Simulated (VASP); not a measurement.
A run of VASP 6.6.1 is set up as follows.

POSCAR

```
La2O3
1.0
    3.9405726867     -0.0000000304      0.0000000000
   -1.9702863170      3.4126360669      0.0000000000
    0.0000000000      0.0000000000      6.1878594200
La O
2 3
Direct
    0.6666666667      0.3333333333      0.7526292200
    0.3333333333      0.6666666667      0.2473707800
    0.6666666667      0.3333333333      0.3546877200
    0.3333333333      0.6666666667      0.6453122800
    0.0000000000      0.0000000000      0.0000000000
```

Contents of INCAR.step1:

```
SYSTEM = La2O3
  PREC = Accurate
  ENCUT = 660
  ISMEAR = -1
  SIGMA = 0.01
  LREAL = .False.
  LASPH = .True.
  NELM = 200
  NBANDS = 28
  GGA = PE
  ALGO = Normal
  EDIFF = 1E-5
  LWAVE = .True.
  LCHARG = .False.
  GGA_COMPAT = .False.
  LMAXMIX = 6
```

File INCAR.step2:

```
SYSTEM = La2O3
  PREC = Accurate
  ENCUT = 660
  EDIFF = 1E-6
  ISMEAR = -1
  SIGMA = 0.01
  LREAL = .False.
  LASPH = .True.
  NELM = 200
  ALGO = Normal
  ISIF = 2
  LWAVE = .False.
  LCHARG = .False.
  METAGGA = R2SCAN
  LMIXTAU = .True.
  NBANDS = 28
  ISTART = 1
  GGA_COMPAT = .False.
  LMAXMIX = 6
```

KPOINTS

```
Automatic mesh
0
Gamma
  3 3 2
  0 0 0
```

Potentials or basis: VASP PAW PBE potentials, release 64 (La, O).

Launch:

```sh
$ cat potpaw_PBE.64/La/POTCAR potpaw_PBE.64/O/POTCAR > POTCAR
$ cp INCAR.step1 INCAR
$ mpirun -np 1 vasp_std > vasp.out
$ cp INCAR.step2 INCAR
$ mpirun -np 1 vasp_std > vasp.out
```

Task: Predict the largest force.

Result: 0.024 eV/Å.

Task: Estimate the band gap on the k mesh.

Result: 4.31 eV (least direct gap 4.36 eV).

Task: Predict the pressure.

Result: -2.0 GPa.

Forces on the atoms (eV/Å):
```
La   0.000  0.000 -0.022
La   0.000  0.000  0.022
O    0.000  0.000 -0.024
O    0.000  0.000  0.024
O    0.000  0.000  0.000
```

Caveat: the k points lie up to 0.61 Å⁻¹ apart; the PAW data sets were made with another functional, which shifts forces and pressure a little; spin-orbit coupling is left out, which moves the levels of the heavy elements. A k mesh can miss the band edges.

Cost: the r2SCAN single point behind this (5 atoms in its input) took 3.8 min of wall time on one MPI rank of Intel Xeon 8481C. The host was shared, so the time is rough.
